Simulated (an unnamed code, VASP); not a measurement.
# CaGe4N in VASP and in the unnamed code

```
Ca Ge N
1.0
     0.00000    3.83605    3.83605
     3.83605    0.00000    3.83605
     3.83605    3.83605    0.00000
Ca Ge N
1 4 1
Direct
  0.00000 0.00000 0.00000
  0.12718 0.62427 0.62427
  0.62427 0.62427 0.62427
  0.62427 0.12718 0.62427
  0.62427 0.62427 0.12718
  0.25000 0.25000 0.25000
```

Change from the starting cell: species swapped into the ZrZnNi4 type (F-43m, No. 216).

Alike in both runs: task relaxation of cell and atoms; functional PBE; k mesh 8 × 8 × 8; occupations gaussian, width 0.1 eV; no spin polarisation.

|  | VASP | unnamed code |
| --- | --- | --- |
| version | VASP 6.6.1 | unnamed code |
| potentials or method | VASP PAW PBE potentials, release 64 (Ca_sv, Ge_d, N) | scalar-relativistic, plane waves, PAW |
| plane-wave cutoff (eV) | 600 | 420 |
| valence electrons in the cell | 71 | 71 |

|  | VASP | unnamed code | unnamed code less VASP |
| --- | --- | --- | --- |
| gap on the k mesh at the Fermi level, each at its own relaxed structure (eV) | none | none | - |
| relaxed volume (Å³/atom) | 18.82 | 18.82 | 0.000 |
| relaxed length of the cell vector where the two differ most in proportion (Å) | 5.425 | 5.425 | 0.0000 |

A gap of «none» marks a metal or a gap that the smearing closes.

Noted on VASP's run: the relaxation stopped at its first step, so nothing moved.

Cost of the runs:

- unnamed code: 50 s of wall time on 1 thread of an Intel Xeon at 2.5 GHz (Skylake/Cascade Lake), started by `dft run input.yaml --threads 1 --pin off --max-ram 2560MiB --backend cpu --events-out ev --progress --plain --runs-dir out`.

Each run was timed once on a host shared with other jobs, which can slow it. The unnamed code's time covers its whole relaxation, of 2 steps. The unnamed code was a development build. These times show the scale of the cost.
